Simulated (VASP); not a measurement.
Here is a VASP 6.6.1 calculation.

The input INCAR:

```
SYSTEM = VN2
  PREC = Accurate
  ENCUT = 520
  EDIFF = 1E-6
  ISMEAR = 0
  SIGMA = 0.5
  LREAL = .False.
  LASPH = .True.
  NELM = 60
  ALGO = Normal
  ISIF = 2
  LWAVE = .False.
  LCHARG = .True.
  GGA = PE
  LELF = .True.
  LVHAR = .True.
  NBANDS = 32
```

File KPOINTS:

```
regular mesh
0
Gamma
  12 12 12
  0 0 0
```

POSCAR

```
VN2
1.0
   -2.1507500000      2.1507500000      2.4913500000
    2.1507500000     -2.1507500000      2.4913500000
    2.1507500000      2.1507500000     -2.4913500000
V N
2 4
Direct
    0.2500000000      0.2500000000      0.0000000000
    0.7500000000      0.7500000000      0.0000000000
    0.1151000000      0.6151000000      0.7302000000
    0.6151000000      0.8849000000      0.5000000000
    0.8849000000      0.3849000000      0.2698000000
    0.3849000000      0.1151000000      0.5000000000
```

Potentials or basis: VASP PAW PBE potentials, release 64 (V_sv, N).

Command:

```console
$ cat potpaw_PBE.64/V_sv/POTCAR potpaw_PBE.64/N/POTCAR > POTCAR
$ mpirun -np 1 vasp_std > vasp.out
```

Question: What does it give for the pressure?

Answer: 0.6 GPa.

Question: What does it give for the largest force?

Answer: 0.371 eV/Å.

Question: Estimate the band gap on the k mesh.

Answer: Zero (band 23 reaches 11.67 eV, above the bottom of band 24 at 11.28 eV).

Forces on the atoms (eV/Å):
```
V    0.000  0.000  0.000
V    0.000  0.000  0.000
N   -0.262 -0.262  0.000
N    0.262 -0.262  0.000
N    0.262  0.262  0.000
N   -0.262  0.262  0.000
```

Caveat: the run has no spin polarisation. With open d or f shells a metallic result of PBE can be an artefact of self-interaction; +U or a hybrid may open a gap.

The PBE single point behind this (6 atoms in its input) took 1.8 min (wall time) on one MPI rank of Intel Xeon 6975P-C (Granite Rapids). The host was shared with other jobs, which can slow a run.
